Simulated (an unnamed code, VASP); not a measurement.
## Two plane-wave programs on ZnSe

```
CELL_PARAMETERS angstrom
3.58170 0.00000 0.00000
0.00000 3.58170 0.00000
0.00000 0.00000 3.58170
ATOMIC_POSITIONS crystal
Zn 0.50000 0.50000 0.50000
Se 0.00000 0.00000 0.00000
```

Alike in both runs: task relaxation of cell and atoms; functional PBE; k mesh 5 × 5 × 5; no spin polarisation.

|  | VASP | unnamed code |
| --- | --- | --- |
| version | VASP 6.6.1 | unnamed code |
| potentials or method | VASP PAW PBE potentials, release 64 (Zn, Se), cutoff 500 eV | PAW plane waves |
| occupations | tetrahedron | tetrahedron-uncorrected |
| valence electrons in the cell | 18 | 28 |

```csv
,VASP,unnamed code,unnamed code less VASP
"gap on the k mesh at the Fermi level, each at its own relaxed structure (eV)",none,none,-
relaxed volume (Å³/atom),19.24,19.17,-0.062
relaxed cell length with the largest relative difference (Å),3.376,3.372,-0.0036
```

A gap of «none» marks a metal or a gap that the smearing closes. VASP's potentials hold 18 valence electrons a cell and the unnamed code's 28, so a difference there can come from the potentials and not from the codes. The unnamed code's warnings: band table not solved further, forces under tetrahedra.

Noted on VASP's run: the volume moved by over 15 %.

Cost of the runs:

|  | VASP | unnamed code |
| --- | --- | --- |
| wall time | not given | 2.6 s |
| run on | 1 core | 1 thread |
| processor | Intel Xeon 6975P-C (Granite Rapids) | Intel Xeon 6975P-C (Granite Rapids) |
| launch command | `mpirun -np 1 vasp_std > vasp.out` | `dft run input.yaml --threads 1 --pin off --max-ram 2560MiB --backend cpu --events-out ev --progress --plain --runs-dir out` |

Each time is that of a single run on a host shared with other jobs, which can slow it. The unnamed code's time covers its whole relaxation, of 7 steps. The unnamed code was a development build. These times show the scale of the cost.
